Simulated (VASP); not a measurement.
# EuCo (Fd-3m) in VASP: notebook

EuCo is run at these levels: PBE, PBEsol; tasks: single point.

Program: VASP 6.6.1. These are calculated values, not measurements. Logs are shortened: lines on timing, memory, paths and dates and some standing lists are left out, and cuts for length are marked.

## (1) The cell of the first run

Symmetry: Fd-3m, No. 227, cubic system. Conventional cell: a = 7.444 Å, b = 7.444 Å, c = 7.444 Å, α = 90.00°, β = 90.00°, γ = 90.00°. Within 4.2 Å of Eu (site symmetry -43m) lie 10 Co at 3.22 to 3.72 Å and 4 Eu at 3.22 Å. Co (site symmetry -43m) has 10 Eu at 3.22 to 3.72 Å and 4 Co at 3.22 Å within 4.2 Å.

## (2) Single point, PBE, collinear spin, ferrimagnetic start

Input file INCAR:

```
SYSTEM = EuCo
PREC = Accurate
ENCUT = 520
EDIFF = 1E-6
ISMEAR = -1
SIGMA = 0.1
LREAL = .False.
LASPH = .True.
NELM = 150
ALGO = Normal
ISIF = 2
LWAVE = .False.
LCHARG = .False.
ISPIN = 2
MAGMOM = 7 7 -1.8 -1.8
LORBIT = 11
LMAXMIX = 6
GGA = PE
NBANDS = 38
```

Input file KPOINTS:

```
Automatic mesh
0
Gamma
  4 4 4
  0 0 0
```

Input file POSCAR:

```
EuCo
1.0
    0.0000000000      3.7222486500      3.7222486500
    3.7222486500      0.0000000000      3.7222486500
    3.7222486500      3.7222486500      0.0000000000
Eu Co
2 2
Direct
    0.0000000000      0.0000000000      0.0000000000
    0.2500000000      0.2500000000      0.2500000000
    0.5000000000      0.5000000000      0.5000000000
    0.7500000000      0.7500000000      0.7500000000
```

Potentials or basis: VASP PAW PBE potentials, release 64 (Eu, Co).

Started as:

```sh
cat potpaw_PBE.64/Eu/POTCAR potpaw_PBE.64/Co/POTCAR > POTCAR
mpirun -np 1 vasp_std > vasp.out
```

OUTCAR:

```text
SYSTEM = EuCo
   PREC = Accurate
   ENCUT = 520
   EDIFF = 1E-6
   ISMEAR = -1
   LREAL = .False.
   LASPH = .True.
   NELM = 150
   ISIF = 2
   ISPIN = 2
   LORBIT = 11
   GGA = PE

 ion  position               nearest neighbor table
   1  0.000  0.000  0.000-   4 3.22   4 3.22   4 3.22   2 3.22   2 3.22   2 3.22   4 3.22   2 3.22

   2  0.250  0.250  0.250-   1 3.22   1 3.22   1 3.22   3 3.22   3 3.22   3 3.22   3 3.22   1 3.22

   3  0.500  0.500  0.500-   2 3.22   2 3.22   2 3.22   2 3.22
   4  0.750  0.750  0.750-   1 3.22   1 3.22   1 3.22   1 3.22

  LATTYP: Found a face centered cubic cell.
 ALAT       =     7.4444973000

  Lattice vectors:

 A1 = (   0.0000000000,   3.7222486500,   3.7222486500)
 A2 = (   3.7222486500,   0.0000000000,   3.7222486500)
 A3 = (   3.7222486500,   3.7222486500,   0.0000000000)

Analysis of symmetry for initial positions (statically):
=====================================================================
 Subroutine PRICEL returns:
 Original cell was already a primitive cell.

 Routine SETGRP: Setting up the symmetry group for a
 face centered cubic supercell.

 Subroutine GETGRP returns: Found 48 space group operations
 (whereof 24 operations were pure point group operations)
 out of a pool of 48 trial point group operations.

The static configuration has the point symmetry T_d .
 The point group associated with its full space group is O_h .

Analysis of symmetry for dynamics (positions and initial velocities):
=====================================================================
 Subroutine PRICEL returns:
 Original cell was already a primitive cell.

 Routine SETGRP: Setting up the symmetry group for a
 face centered cubic supercell.

 Subroutine GETGRP returns: Found 48 space group operations
 (whereof 24 operations were pure point group operations)
 out of a pool of 48 trial point group operations.

The dynamic configuration has the point symmetry T_d .
 The point group associated with its full space group is O_h .

Analysis of structural, dynamic, and magnetic symmetry:
=====================================================================
 Subroutine PRICEL returns:
 Original cell was already a primitive cell.

 Routine SETGRP: Setting up the symmetry group for a
 face centered cubic supercell.

 Subroutine GETGRP returns: Found 48 space group operations
 (whereof 24 operations were pure point group operations)
 out of a pool of 48 trial point group operations.

The overall configuration has the point symmetry T_d .
 The point group associated with its full space group is O_h .

 Subroutine INISYM returns: Found 48 space group operations
 (whereof 24 operations are pure point group operations),
 and found     1 'primitive' translations

----------------------------------------------------------------------------------------

                                     Primitive cell

  volume of cell :     103.1445

  direct lattice vectors                    reciprocal lattice vectors
     0.000000000  3.722248650  3.722248650    -0.134327404  0.134327404  0.134327404
     3.722248650  0.000000000  3.722248650     0.134327404 -0.134327404  0.134327404
     3.722248650  3.722248650  0.000000000     0.134327404  0.134327404 -0.134327404

  length of vectors
     5.264054523  5.264054523  5.264054523     0.232661889  0.232661889  0.232661889

  position of ions in fractional coordinates (direct lattice)
     0.000000000  0.000000000  0.000000000
     0.250000000  0.250000000  0.250000000
     0.500000000  0.500000000  0.500000000
     0.750000000  0.750000000  0.750000000

  ion indices of the primitive-cell ions
   primitive index   ion index
                 1           1
                 2           2
                 3           3
                 4           4

----------------------------------------------------------------------------------------

 KPOINTS: Automatic mesh

Automatic generation of k-mesh.
 Grid dimensions read from file:
 generate k-points for:    4    4    4

 Generating k-lattice:

  Cartesian coordinates                     Fractional coordinates (reciprocal lattice)
    -0.033581851  0.033581851  0.033581851     0.250000000  0.000000000  0.000000000
     0.033581851 -0.033581851  0.033581851     0.000000000  0.250000000  0.000000000
     0.033581851  0.033581851 -0.033581851     0.000000000  0.000000000  0.250000000

  Length of vectors
     0.058165472  0.058165472  0.058165472

  Shift w.r.t. Gamma in fractional coordinates (k-lattice)
     0.000000000  0.000000000  0.000000000

 Subroutine IBZKPT returns following result:
 ===========================================

 Found      8 irreducible k-points:

 Following reciprocal coordinates:
            Coordinates               Weight
  0.000000  0.000000  0.000000      1.000000
  0.250000  0.000000  0.000000      8.000000
  0.500000  0.000000  0.000000      4.000000
  0.250000  0.250000  0.000000      6.000000
  0.500000  0.250000  0.000000     24.000000
 -0.250000  0.250000  0.000000     12.000000
  0.500000  0.500000  0.000000      3.000000
 -0.250000  0.500000  0.250000      6.000000
   k-points           NKPTS =      8   k-points in BZ     NKDIM =      8   number of bands    NBANDS=     38
   number of dos      NEDOS =    301   number of ions     NIONS =      4
   total plane-waves  NPLWV =  64000
   dimension x,y,z NGX =    40 NGY =   40 NGZ =   40
   dimension x,y,z NGXF=    80 NGYF=   80 NGZF=   80
   ions per type =               2   2
   NGX,Y,Z   is equivalent  to a cutoff of  12.63, 12.63, 12.63 a.u.
   NGXF,Y,Z  is equivalent  to a cutoff of  25.27, 25.27, 25.27 a.u.
 SYSTEM =  EuCo
   PREC   = accura    normal or accurate (medium, high low for compatibility)
   ISTART =      0    job   : 0-new  1-cont  2-samecut
   ICHARG =      2    charge: 1-file 2-atom 10-const
   ISPIN  =      2    spin polarized calculation?
   LNONCOLLINEAR =      F non collinear calculations
   LSORBIT =      F    spin-orbit coupling
   LASPH  =      T    aspherical Exc in radial PAW
   ENCUT  =  520.0 eV  38.22 Ry    6.18 a.u.   9.79  9.79  9.79*2*pi/ulx,y,z
   NELM   =    150;   NELMIN=  2; NELMDL= -5     # of ELM steps
   EDIFF  = 0.1E-05   stopping-criterion for ELM
   LREAL  =      F    real-space projection
   EDIFFG = 0.1E-04   stopping-criterion for IOM
   NSW    =      0    number of steps for IOM
   IBRION =     -1    ionic relax: 0-MD 1-quasi-New 2-CG
   NFREE  =      0    steps in history (QN), initial steepest desc. (CG)
   ISIF   =      2    stress and relaxation
   ISYM   =      2    0-nonsym 1-usesym 2-fastsym
   POTIM  = 0.5000    time-step for ionic-motion
   TEBEG  =    0.0;   TEEND  =   0.0 temperature during run
   PSTRESS=    0.0 pullay stress
   NELECT =      52.0000    total number of electrons
   NUPDOWN=      -1.0000    fix difference up-down
   EMIN   =  10.00;   EMAX   =-10.00  energy-range for DOS
   EFERMI =   0.00;   METHOD = LEGACY
   ISMEAR =    -1;   SIGMA  =   0.10  broadening in eV -4-tet -1-fermi 0-gaus
   EFERMI_NEDOS =   21; number of points for ismear=-14 and -15
   IALGO  =     38    algorithm
   IMIX   =      4    mixing-type and parameters
     AMIX     =   0.40;   BMIX     =  1.00
     AMIX_MAG =   1.60;   BMIX_MAG =  1.00
  volume/ion in A,a.u.               =      25.79       174.01
  Fermi-wavevector in a.u.,A,eV,Ry     =   1.302948  2.462216 23.098266  1.697675
  Thomas-Fermi vector in A             =   2.433983
   LORBIT       =     11    0 simple, 1 ext, 2 COOP (PROOUT), +10 PAW based schemes
   GGA     = PE    functional components
   LHFCALC =     F    Hartree Fock is set to
   AEXX    =    0.0000 exact exchange contribution
   IVDW    =     0    specifies the selected vdW correction
   LEPSILON=     F    determine dielectric tensor
   LRPA    =     F    only Hartree local field effects (RPA)
 spin polarized calculation
  energy-cutoff  :      520.00
  volume of cell :      103.14
 maximum number of plane-waves:      2788
   NGX = 19   NGY = 19   NGZ = 19

 number of electron      52.0000017 magnetization       8.5569717

 number of electron      52.0000013 magnetization      11.4823957

 Free energy of the ion-electron system (eV)
  ---------------------------------------------------
  ext. energy  EPLUGINS =         0.00000000
  ---------------------------------------------------
  free energy    TOTEN  =       -34.56311704 eV

  energy without entropy =      -34.23578783  energy(sigma->0) =      -34.39945244

 E-fermi :   3.4675     XC(G=0): -10.0676

 val. band max:        3.4539103649   @ k =   0.2500   0.0000   0.0000
 cond. band min:       3.4744147203   @ k =  -0.2500   0.5000   0.2500
 fundamental gap:      0.0205043554
 Fermi energy:         3.4674776900

 spin component 1

 k-point     1 :       0.0000    0.0000    0.0000
  band No.  band energies     occupation
      1     -38.1381      1.00000
      2     -37.9194      1.00000
      3     -17.1180      1.00000
      4     -17.1180      1.00000
      5     -17.1180      1.00000
      6     -16.5133      1.00000
[... 317 lines left out ...]
     37       5.2271      0.00000
     38       5.3310      0.00000
 Fermi energy:         3.4674776900

 spin component 2

 k-point     1 :       0.0000    0.0000    0.0000
  band No.  band energies     occupation
      1     -35.0017      1.00000
      2     -34.7450      1.00000
      3     -14.7970      1.00000
      4     -14.7970      1.00000
      5     -14.7970      1.00000
      6     -14.1279      1.00000
[... 317 lines left out ...]
     37       7.8354      0.00000
     38       7.9202      0.00000

------------------------ aborting loop because EDIFF is reached ----------------------------------------

  FORCE on cell =-STRESS in cart. coord.  units (eV):
  Direction    XX          YY          ZZ          XY          YZ          ZX
  --------------------------------------------------------------------------------------
  -------------------------------------------------------------------------------------
  Total       -5.1984943     -5.1984943     -5.1984943      0.0000000     -0.0000000      0.0000000
  in kB      -80.7499048    -80.7499048    -80.7499048      0.0000000     -0.0000000      0.0000000
  external PRESSURE =     -80.7499048 kB  Pullay stress =       0.0000000 kB

 VOLUME and BASIS-vectors are now :
 -----------------------------------------------------------------------------
  energy-cutoff  :      520.00
  volume of cell :      103.14
      direct lattice vectors                 reciprocal lattice vectors
     0.000000000  3.722248650  3.722248650    -0.134327404  0.134327404  0.134327404
     3.722248650  0.000000000  3.722248650     0.134327404 -0.134327404  0.134327404
     3.722248650  3.722248650  0.000000000     0.134327404  0.134327404 -0.134327404

 POSITION                                       TOTAL-FORCE (eV/Angst)
 -----------------------------------------------------------------------------------
      0.00000      0.00000      0.00000        -0.000000     -0.000000     -0.000000
      1.86112      1.86112      1.86112         0.000000      0.000000      0.000000
      3.72225      3.72225      3.72225        -0.000000     -0.000000     -0.000000
      5.58337      5.58337      5.58337         0.000000      0.000000      0.000000
 -----------------------------------------------------------------------------------
    total drift:                               -0.000000      0.000000      0.000000

  FREE ENERGIE OF THE ION-ELECTRON SYSTEM (eV)
  ---------------------------------------------------
  free  energy   TOTEN  =       -34.5631170448 eV

  energy  without entropy=      -34.2357878278  energy(sigma->0) =      -34.39945244

 total charge

# of ion       s       p       d       f       tot
--------------------------------------------------
    1        2.069   5.703   0.450   6.564  14.786
    2        2.069   5.703   0.450   6.564  14.786
    3        0.403   0.168   7.173   0.000   7.744
    4        0.403   0.168   7.173   0.000   7.744
--------------------------------------------------
tot          4.944  11.742  15.245  13.129  45.060

 magnetization (x)

# of ion       s       p       d       f       tot
--------------------------------------------------
    1        0.015  -0.090   0.254   6.549   6.727
    2        0.015  -0.090   0.254   6.549   6.727
    3       -0.039   0.041  -1.816   0.000  -1.813
    4       -0.039   0.041  -1.816   0.000  -1.813
--------------------------------------------------
tot         -0.048  -0.099  -3.124  13.098   9.827
```

Wall time 3.2 min (1 thread of AMD EPYC 7R13 (Zen 3), shared host); peak memory 0.29 GiB.

What came out:

```
Free energy                                           : -34.5631 eV
Pressure                                              : -8.1 GPa
Net moment                                            : 11.48 μB per cell
Site moments                                          : Eu +6.73; Co -1.81 μB
Valence electrons inside the program's atomic spheres : Eu 14.79; Co 7.74
```

Levels at points of the mesh, in eV from the Fermi level:
Spin up:
| k point | band 29 | band 30 | band 31 | band 32 | band 33 | band 34 |
| --- | --- | --- | --- | --- | --- | --- |
| (0.00, 0.00, 0.00) | -0.43 | -0.43 | -0.43 | 0.42 | 0.42 | 0.63 |
| (0.50, 0.00, 0.00) | -0.35 | -0.35 | -0.30 | -0.29 | -0.18 | -0.18 |
| (0.50, 0.50, 0.00) | -0.04 | -0.04 | 0.01 | 0.01 | 0.25 | 0.25 |
Spin down:
```csv
k point,band 17,band 18,band 19,band 20,band 21,band 22,band 23,band 24
"(0.00, 0.00, 0.00)",-1.74,-1.74,-1.74,1.34,1.34,1.34,2.10,2.10
"(0.50, 0.00, 0.00)",-1.95,-1.62,-1.62,-1.44,0.38,0.38,2.18,2.18
"(0.50, 0.50, 0.00)",-1.53,-1.53,-1.34,-1.34,1.20,1.20,1.53,1.53
```

Caveat: the k points lie up to 0.37 Å⁻¹ apart; spin-orbit coupling is left out, which moves the levels of the heavy elements; without U or exact exchange the f levels are misplaced, which can close gaps and shift moments and volumes. The state reached can hang on the start; a lower one may exist.

## (3) Single point, PBEsol, collinear spin, ferrimagnetic start

Input file INCAR:

```
PREC = Accurate ; ENCUT = 520
EDIFF = 1E-6 ; ISMEAR = -1
SIGMA = 0.1 ; LREAL = F
LASPH = T ; NELM = 150
ALGO = Normal ; ISIF = 2
LWAVE = F ; LCHARG = F
ISPIN = 2 ; MAGMOM = 7 7 -1.8 -1.8
LORBIT = 11 ; LMAXMIX = 6
GGA = PS ; NBANDS = 38
```

Input file KPOINTS:

```
Automatic mesh
0
Gamma
  4 4 4
```

POSCAR is that of step 2.

Potentials or basis: VASP PAW PBE potentials, release 64 (Eu, Co).

Started as:

```sh
cat potpaw_PBE.64/Eu/POTCAR potpaw_PBE.64/Co/POTCAR > POTCAR
mpirun -np 1 vasp_std > vasp.out
```

Wall time 4.3 min (1 thread of AMD EPYC 7R13 (Zen 3), shared host); peak memory 0.29 GiB.

The run converged. Its results:

- Free energy: -35.9116 eV
- Pressure: -11.0 GPa
- Net moment: 11.41 μB per cell
- Site moments: Eu +6.72; Co -1.80 μB
- Valence electrons inside the program's atomic spheres: Eu 14.74; Co 7.74

Levels at points of the mesh, in eV from the Fermi level:
Spin up:
```
           k point  band 29  band 30  band 31  band 32  band 33  band 34
(0.00, 0.00, 0.00)    -0.43    -0.43    -0.43     0.30     0.30     0.65
(0.50, 0.00, 0.00)    -0.34    -0.34    -0.27    -0.24    -0.23    -0.23
(0.50, 0.50, 0.00)    -0.06    -0.06     0.04     0.04     0.25     0.25
```
Spin down:
```
           k point  band 17  band 18  band 19  band 20  band 21  band 22  band 23  band 24
(0.00, 0.00, 0.00)    -1.76    -1.74    -1.74     1.31     1.31     1.31     2.09     2.09
(0.50, 0.00, 0.00)    -1.89    -1.63    -1.63    -1.45     0.36     0.36     2.15     2.15
(0.50, 0.50, 0.00)    -1.55    -1.55    -1.33    -1.33     1.19     1.19     1.49     1.49
```

Caveat: the k points lie up to 0.37 Å⁻¹ apart; the PAW data sets were made with another functional, which shifts forces and pressure a little; spin-orbit coupling is left out, which moves the levels of the heavy elements; without U or exact exchange the f levels are misplaced, which can close gaps and shift moments and volumes.
